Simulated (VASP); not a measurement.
Input of a VASP 6.6.1 run:

Contents of POSCAR:

```
BP
1.0
    0.0000000000      2.2002661989      2.2002661989
    2.2002661989      0.0000000000      2.2002661989
    2.2002661989      2.2002661989      0.0000000000
B P
1 1
Direct
    0.0000000000      0.0000000000      0.0000000000
    0.2500000000      0.2500000000      0.2500000000
```

File INCAR.step1:

```
SYSTEM = BP
ALGO     = Normal         ! electronic algorithm
EDIFF    = 1E-5           ! SCF threshold, eV
ENCUT    = 520            ! plane-wave cutoff, eV
GGA      = PE             ! functional
ISIF     = 2              ! what is computed and relaxed
ISMEAR   = 0              ! smearing method
LASPH    = .True.         ! aspherical terms in the spheres
LCHARG   = .False.        ! write CHGCAR
LREAL    = .False.        ! projectors in reciprocal space
LWAVE    = .True.         ! write WAVECAR
NBANDS   = 11             ! bands
NELM     = 80             ! most SCF steps
PREC     = Accurate       ! precision mode
SIGMA    = 0.01           ! smearing width, eV
```

INCAR.step2

```
SYSTEM = BP
ALGO     = Normal         ! electronic algorithm
EDIFF    = 1E-6           ! SCF threshold, eV
ENCUT    = 520            ! plane-wave cutoff, eV
GGA      = PE             ! functional
HFSCREEN = 0.2079         ! screening, 1/A
ISIF     = 2              ! what is computed and relaxed
ISMEAR   = 0              ! smearing method
ISTART   = 1            
LASPH    = .True.         ! aspherical terms in the spheres
LCHARG   = .False.        ! write CHGCAR
LHFCALC  = .True.         ! exact exchange
LREAL    = .False.        ! projectors in reciprocal space
LWAVE    = .False.        ! write WAVECAR
NBANDS   = 11             ! bands
NELM     = 80             ! most SCF steps
PREC     = Accurate       ! precision mode
PRECFOCK = Normal       
SIGMA    = 0.01           ! smearing width, eV
```

Contents of KPOINTS:

```
k-points
0
Gamma
  6 6 6
  0 0 0
```

Potentials or basis: VASP PAW PBE potentials, release 64 (B, P).

The run is started by

```console
$ cat potpaw_PBE.64/B/POTCAR potpaw_PBE.64/P/POTCAR > POTCAR
$ cp INCAR.step1 INCAR
$ mpirun -np 1 vasp_std > vasp.out
$ cp INCAR.step2 INCAR
$ mpirun -np 1 vasp_std > vasp.out
```

Problem. Predict the pressure.

Solution. 16.3 GPa.

Problem. Estimate the band gap on the k mesh.

Solution. 1.87 eV (least direct gap 4.50 eV).

Caveat: the cell differs from its parent crystal (strain -3.0%); the cell stands under pressure; the PAW data sets were made with another functional, which shifts forces and pressure a little. A k mesh can miss the band edges.

The HSE06 single point behind this (2 atoms in its input) took 6.3 min (wall time) on one MPI rank of Intel Xeon Platinum 8488C (Sapphire Rapids). The host was shared, so the time is rough.
